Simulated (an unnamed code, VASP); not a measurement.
# Ag3WS4 in VASP and in the unnamed code

```
Ag W S
1.0
     5.20399    0.00000    0.00000
     0.00000    5.20399    0.00000
     0.00000    0.00000    5.20399
Ag W S
3 1 4
Cartesian
  2.6020 2.6020 0.0000
  2.6020 0.0000 2.6020
  0.0000 2.6020 2.6020
  0.0000 0.0000 0.0000
  2.6020 2.6020 2.6020
  0.0000 0.0000 2.6020
  0.0000 2.6020 0.0000
  2.6020 0.0000 0.0000
```

Alike in both runs: functional PBE; k mesh 4 × 4 × 4; occupations gaussian, width 0.1 eV; no spin polarisation.

The unnamed code relaxed the structure, and its values are those at the end. VASP's run is a single point on that final structure, the one shown.

```csv
,VASP,unnamed code
version,VASP 6.6.1,unnamed code
potentials or method,"VASP PAW PBE potentials, release 64 (Ag, W_sv, S)","scalar-relativistic, plane waves, PAW"
plane-wave cutoff (eV),520,420
valence electrons in the cell,71,95
```

|  | VASP | unnamed code | unnamed code less VASP |
| --- | --- | --- | --- |
| gap on the k mesh at the Fermi level (eV) | none | none | - |
| pressure (GPa) | -0.2 | -0.1 | +0.11 |

A gap of «none» marks a metal or a gap that the smearing closes. With one functional, cell and mesh, what is left measures potentials, basis and numerics. VASP's potentials hold 71 valence electrons a cell and the unnamed code's 95, so a difference there can come from the potentials and not from the codes.

Spin-orbit coupling is off throughout.

Time and hardware:

- unnamed code: 23 s of wall time on 1 thread of an Arm Neoverse V1, started by `dft run input.yaml --threads 1 --pin off --max-ram 2048MiB --backend cpu --events-out ev --progress --plain --runs-dir out`.

Each run was timed once on a shared host, so it is rough. The unnamed code's time covers its whole relaxation, of 4 steps. The unnamed code was a development build.
